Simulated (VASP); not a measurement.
# Na (Fm-3m) in VASP: a series of runs

Runs on Na. Level: r2SCAN. Tasks: single point.

All numbers are computed with VASP 6.6.1; they aren't measurements. Logs are shortened: lines on timing, memory, paths and dates and some standing lists are left out, and cuts for length are marked.

## Step 1: The cell of the first run

It takes space group Fm-3m (No. 225, cubic). The conventional cell has a = 3.059 Å, b = 3.059 Å, c = 3.059 Å, α = 90.00°, β = 90.00°, γ = 90.00°. Within 2.9 Å of Na (site symmetry m-3m) lie 12 Na at 2.16 Å.

This isn't the form of Na at room conditions, which is bcc.

## Step 2: Single point, r2SCAN

File POSCAR:

```
Na
1.0
    0.0000000000      1.5295211369      1.5295211369
    1.5295211369      0.0000000000      1.5295211369
    1.5295211369      1.5295211369      0.0000000000
Na
1
Direct
    0.0000000000      0.0000000000      0.0000000000
```

File INCAR.step1:

```
SYSTEM = Na
PREC     = Accurate       ! precision mode
ENCUT    = 550            ! plane-wave cutoff, eV
ISMEAR   = 0              ! smearing method
SIGMA    = 0.1            ! smearing width, eV
LREAL    = .False.        ! projectors in reciprocal space
LASPH    = .True.         ! aspherical terms in the spheres
NELM     = 120            ! most SCF steps
NBANDS   = 10             ! bands
GGA      = PE             ! functional
ALGO     = Normal         ! electronic algorithm
EDIFF    = 1E-5           ! SCF threshold, eV
LWAVE    = .True.         ! write WAVECAR
LCHARG   = .False.        ! write CHGCAR
GGA_COMPAT= .False.
```

File INCAR.step2:

```
SYSTEM = Na
PREC     = Accurate       ! precision mode
ENCUT    = 550            ! plane-wave cutoff, eV
EDIFF    = 1E-6           ! SCF threshold, eV
ISMEAR   = 0              ! smearing method
SIGMA    = 0.1            ! smearing width, eV
LREAL    = .False.        ! projectors in reciprocal space
LASPH    = .True.         ! aspherical terms in the spheres
NELM     = 120            ! most SCF steps
ALGO     = Normal         ! electronic algorithm
ISIF     = 2              ! what is computed and relaxed
LWAVE    = .False.        ! write WAVECAR
LCHARG   = .False.        ! write CHGCAR
METAGGA  = R2SCAN         ! meta-GGA
LMIXTAU  = .True.       
NBANDS   = 10             ! bands
ISTART   = 1            
GGA_COMPAT= .False.
```

File KPOINTS:

```
regular mesh
0
Gamma
  22 22 22
  0 0 0
```

Potentials or basis: VASP PAW PBE potentials, release 64 (Na_pv).

The run is started by

```console
cat potpaw_PBE.64/Na_pv/POTCAR > POTCAR
cp INCAR.step1 INCAR
mpirun -np 1 vasp_std > vasp.out
cp INCAR.step2 INCAR
mpirun -np 1 vasp_std > vasp.out
```

OUTCAR:

```text
SYSTEM = Na
   PREC = Accurate
   ENCUT = 550
   EDIFF = 1E-6
   ISMEAR = 0
   LREAL = .False.
   LASPH = .True.
   NELM = 120
   ISIF = 2
   METAGGA = R2SCAN
   ISTART = 1

 ion  position               nearest neighbor table
   1  0.000  0.000  0.000-

  LATTYP: Found a face centered cubic cell.
 ALAT       =     3.0590422738

  Lattice vectors:

 A1 = (   0.0000000000,   1.5295211369,   1.5295211369)
 A2 = (   1.5295211369,   0.0000000000,   1.5295211369)
 A3 = (   1.5295211369,   1.5295211369,   0.0000000000)

Analysis of symmetry for initial positions (statically):
=====================================================================
 Subroutine PRICEL returns:
 Original cell was already a primitive cell.

 Routine SETGRP: Setting up the symmetry group for a
 face centered cubic supercell.

 Subroutine GETGRP returns: Found 48 space group operations
 (whereof 48 operations were pure point group operations)
 out of a pool of 48 trial point group operations.

The static configuration has the point symmetry O_h .

Analysis of symmetry for dynamics (positions and initial velocities):
=====================================================================
 Subroutine PRICEL returns:
 Original cell was already a primitive cell.

 Routine SETGRP: Setting up the symmetry group for a
 face centered cubic supercell.

 Subroutine GETGRP returns: Found 48 space group operations
 (whereof 48 operations were pure point group operations)
 out of a pool of 48 trial point group operations.

The dynamic configuration has the point symmetry O_h .

 Subroutine INISYM returns: Found 48 space group operations
 (whereof 48 operations are pure point group operations),
 and found     1 'primitive' translations

----------------------------------------------------------------------------------------

                                     Primitive cell

  volume of cell :       7.1564

  direct lattice vectors                    reciprocal lattice vectors
     0.000000000  1.529521137  1.529521137    -0.326899699  0.326899699  0.326899699
     1.529521137  0.000000000  1.529521137     0.326899699 -0.326899699  0.326899699
     1.529521137  1.529521137  0.000000000     0.326899699  0.326899699 -0.326899699

  length of vectors
     2.163069536  2.163069536  2.163069536     0.566206888  0.566206888  0.566206888

  position of ions in fractional coordinates (direct lattice)
     0.000000000  0.000000000  0.000000000

  ion indices of the primitive-cell ions
   primitive index   ion index
                 1           1

----------------------------------------------------------------------------------------

 KPOINTS: regular mesh

Automatic generation of k-mesh.
 Grid dimensions read from file:
 generate k-points for:   22   22   22

 Generating k-lattice:

  Cartesian coordinates                     Fractional coordinates (reciprocal lattice)
    -0.014859077  0.014859077  0.014859077     0.045454545  0.000000000  0.000000000
     0.014859077 -0.014859077  0.014859077     0.000000000  0.045454545  0.000000000
     0.014859077  0.014859077 -0.014859077     0.000000000  0.000000000  0.045454545

  Length of vectors
     0.025736677  0.025736677  0.025736677

  Shift w.r.t. Gamma in fractional coordinates (k-lattice)
     0.000000000  0.000000000  0.000000000

 Subroutine IBZKPT returns following result:
 ===========================================

 Found    328 irreducible k-points:

 Following reciprocal coordinates:
            Coordinates               Weight
  0.000000  0.000000  0.000000      1.000000
  0.045455  0.000000  0.000000      8.000000
  0.090909  0.000000  0.000000      8.000000
  0.136364  0.000000  0.000000      8.000000
  0.181818  0.000000  0.000000      8.000000
  0.227273  0.000000  0.000000      8.000000
[... 16 lines left out ...]
  0.500000  0.045455  0.000000     24.000000
 -0.454545  0.045455  0.000000     24.000000
 [... further k-points ...]
   k-points           NKPTS =    328   k-points in BZ     NKDIM =    328   number of bands    NBANDS=     10
   number of dos      NEDOS =    301   number of ions     NIONS =      1
   total plane-waves  NPLWV =   5832
   dimension x,y,z NGX =    18 NGY =   18 NGZ =   18
   dimension x,y,z NGXF=    36 NGYF=   36 NGZF=   36
   ions per type =               1
   NGX,Y,Z   is equivalent  to a cutoff of  13.83, 13.83, 13.83 a.u.
   NGXF,Y,Z  is equivalent  to a cutoff of  27.67, 27.67, 27.67 a.u.
 SYSTEM =  Na
   PREC   = accura    normal or accurate (medium, high low for compatibility)
   ISTART =      1    job   : 0-new  1-cont  2-samecut
   ICHARG =      0    charge: 1-file 2-atom 10-const
   ISPIN  =      1    spin polarized calculation?
   LNONCOLLINEAR =      F non collinear calculations
   LSORBIT =      F    spin-orbit coupling
   LASPH  =      T    aspherical Exc in radial PAW
   ENCUT  =  550.0 eV  40.42 Ry    6.36 a.u.   4.14  4.14  4.14*2*pi/ulx,y,z
   NELM   =    120;   NELMIN=  2; NELMDL=  0     # of ELM steps
   EDIFF  = 0.1E-05   stopping-criterion for ELM
   LREAL  =      F    real-space projection
   EDIFFG = 0.1E-04   stopping-criterion for IOM
   NSW    =      0    number of steps for IOM
   IBRION =     -1    ionic relax: 0-MD 1-quasi-New 2-CG
   NFREE  =      0    steps in history (QN), initial steepest desc. (CG)
   ISIF   =      2    stress and relaxation
   ISYM   =      2    0-nonsym 1-usesym 2-fastsym
   POTIM  = 0.5000    time-step for ionic-motion
   TEBEG  =    0.0;   TEEND  =   0.0 temperature during run
   PSTRESS=    0.0 pullay stress
   NELECT =       7.0000    total number of electrons
   NUPDOWN=      -1.0000    fix difference up-down
   EMIN   =  10.00;   EMAX   =-10.00  energy-range for DOS
   EFERMI =   0.00;   METHOD = LEGACY
   ISMEAR =     0;   SIGMA  =   0.10  broadening in eV -4-tet -1-fermi 0-gaus
   EFERMI_NEDOS =   21; number of points for ismear=-14 and -15
   IALGO  =     38    algorithm
   IMIX   =      4    mixing-type and parameters
     AMIX     =   0.40;   BMIX     =  1.00
     AMIX_MAG =   1.60;   BMIX_MAG =  1.00
  volume/ion in A,a.u.               =       7.16        48.29
  Fermi-wavevector in a.u.,A,eV,Ry     =   1.625082  3.070960 35.931524  2.640893
  Thomas-Fermi vector in A             =   2.718264
   LORBIT       =      0    0 simple, 1 ext, 2 COOP (PROOUT), +10 PAW based schemes
   METAGGA = R2SCAN    functional components
   LHFCALC =     F    Hartree Fock is set to
   AEXX    =    0.0000 exact exchange contribution
   IVDW    =     0    specifies the selected vdW correction
   LEPSILON=     F    determine dielectric tensor
   LRPA    =     F    only Hartree local field effects (RPA)
 non-spin polarized calculation
 Gauss-broadening in eV      SIGMA  =   0.10
  energy-cutoff  :      550.00
  volume of cell :        7.16
 maximum number of plane-waves:       222
 NGX is ok and might be reduce to    18

 number of electron       6.9999993 magnetization

 Free energy of the ion-electron system (eV)
  ---------------------------------------------------
  ext. energy  EPLUGINS =         0.00000000
  ---------------------------------------------------
  free energy    TOTEN  =         3.41726481 eV

  energy without entropy =        3.41855602  energy(sigma->0) =        3.41791041

 E-fermi :  14.4136     XC(G=0): -14.2103

 val. band max:       14.4121166508   @ k =   0.5000   0.3636   0.0909
 cond. band min:      14.4397250799   @ k =   0.4545   0.3636   0.0000
 fundamental gap:      0.0276084291
 Fermi energy:        14.4136104755

 k-point     1 :       0.0000    0.0000    0.0000
  band No.  band energies     occupation
      1     -15.2615      2.00000
      2     -15.2615      2.00000
      3     -15.2615      2.00000
      4       5.5947      2.00000
      5      37.8644      0.00000
      6      37.8644      0.00000
      7      37.8644      0.00000
      8      39.6928      0.00000
      9      41.9373      0.00000
     10      49.9790      0.00000

 k-point     2 :       0.0455    0.0000    0.0000
  band No.  band energies     occupation
      1     -15.3404      2.00000
      2     -15.2680      2.00000
      3     -15.2680      2.00000
      4       5.7268      2.00000
      5      36.5093      0.00000
      6      37.8937      0.00000
      7      37.8937      0.00000
      8      39.6896      0.00000
      9      43.1875      0.00000
     10      48.7946      0.00000

 k-point     3 :       0.0909    0.0000    0.0000
  band No.  band energies     occupation
      1     -15.5673      2.00000
      2     -15.2870      2.00000
      3     -15.2870      2.00000
      4       6.1142      2.00000
      5      34.1621      0.00000
      6      37.9529      0.00000
      7      37.9529      0.00000
      8      39.6798      0.00000
      9      44.6431      0.00000
     10      47.3257      0.00000

 k-point     4 :       0.1364    0.0000    0.0000
  band No.  band energies     occupation
      1     -15.9152      2.00000
      2     -15.3169      2.00000
      3     -15.3169      2.00000
      4       6.7320      2.00000
      5      31.7303      0.00000
      6      37.9579      0.00000
      7      37.9579      0.00000
      8      39.6626      0.00000
      9      44.2720      0.00000
     10      46.2300      0.00000
[... 222 lines left out ...]
 k-point    22 :       0.4545    0.0455    0.0000
  band No.  band energies     occupation
      1     -18.4959      2.00000
      2     -15.5970      2.00000
      3     -15.5898      2.00000
      4      14.3878      1.28515
      5      18.4379      0.00000
      6      33.9707      0.00000
      7      35.1078      0.00000
      8      39.6020      0.00000
      9      41.1049      0.00000
     10      48.8655      0.00000

 k-point    23 :       0.5000    0.0455    0.0000
  band No.  band energies     occupation
      1     -18.5940      2.00000
      2     -15.6191      2.00000
      3     -15.5891      2.00000
      4      15.7576      0.00000
      5      16.9425      0.00000
      6      33.7971      0.00000
      7      35.0171      0.00000
      8      39.6106      0.00000
      9      40.9981      0.00000
     10      49.6445      0.00000

 k-point    24 :      -0.4545    0.0455    0.0000
  band No.  band energies     occupation
      1     -18.5740      2.00000
      2     -15.6284      2.00000
      3     -15.5757      2.00000
      4      15.3147      0.00000
      5      17.4116      0.00000
      6      33.7765      0.00000
      7      35.0974      0.00000
      8      39.6125      0.00000
      9      41.0133      0.00000
     10      49.9610      0.00000

 [... further k-points ...]
[... 5 lines left out ...]
  --------------------------------------------------------------------------------------
  -------------------------------------------------------------------------------------
  Total       13.3608058     13.3608058     13.3608058     -0.0000000      0.0000000     -0.0000000
  in kB     2991.2092163   2991.2092163   2991.2092163     -0.0000000      0.0000000     -0.0000000
  external PRESSURE =    2991.2092163 kB  Pullay stress =       0.0000000 kB

 VOLUME and BASIS-vectors are now :
 -----------------------------------------------------------------------------
  energy-cutoff  :      550.00
  volume of cell :        7.16
      direct lattice vectors                 reciprocal lattice vectors
     0.000000000  1.529521137  1.529521137    -0.326899699  0.326899699  0.326899699
     1.529521137  0.000000000  1.529521137     0.326899699 -0.326899699  0.326899699
     1.529521137  1.529521137  0.000000000     0.326899699  0.326899699 -0.326899699

 POSITION                                       TOTAL-FORCE (eV/Angst)
 -----------------------------------------------------------------------------------
      0.00000      0.00000      0.00000         0.000000      0.000000      0.000000
 -----------------------------------------------------------------------------------
    total drift:                               -0.000000     -0.000000     -0.000000

  FREE ENERGIE OF THE ION-ELECTRON SYSTEM (eV)
  ---------------------------------------------------
  free  energy   TOTEN  =         3.4172648054 eV

  energy  without entropy=        3.4185560188  energy(sigma->0) =        3.41791041
```

Run time: 2.1 min. Hardware: 1 thread of Intel Xeon 8481C, shared host; peak memory 0.13 GiB.

Results:

```
Free energy            : 3.4173 eV
Pressure               : 299.1 GPa
Band gap on the k mesh : zero (an odd number of electrons rules out a gap without spin polarisation)
```

Levels at points of the mesh, in eV from the Fermi level:
```tsv
k point	band 2	band 3	band 4	band 5	band 6	band 7
(0.00, 0.00, 0.00)	-29.68	-29.68	-8.82	23.45	23.45	23.45
(0.50, 0.00, 0.00)	-29.99	-29.99	1.60	2.15	20.58	20.58
(0.50, 0.50, 0.00)	-30.66	-30.66	0.98	6.41	8.96	21.83
```

Caveat: the cell stands under pressure; the PAW data sets were made with another functional, which shifts forces and pressure a little.

(Part 1 of 3 ends here.)

The gap in the log of VASP goes by the Fermi energy; the results here count the filled bands.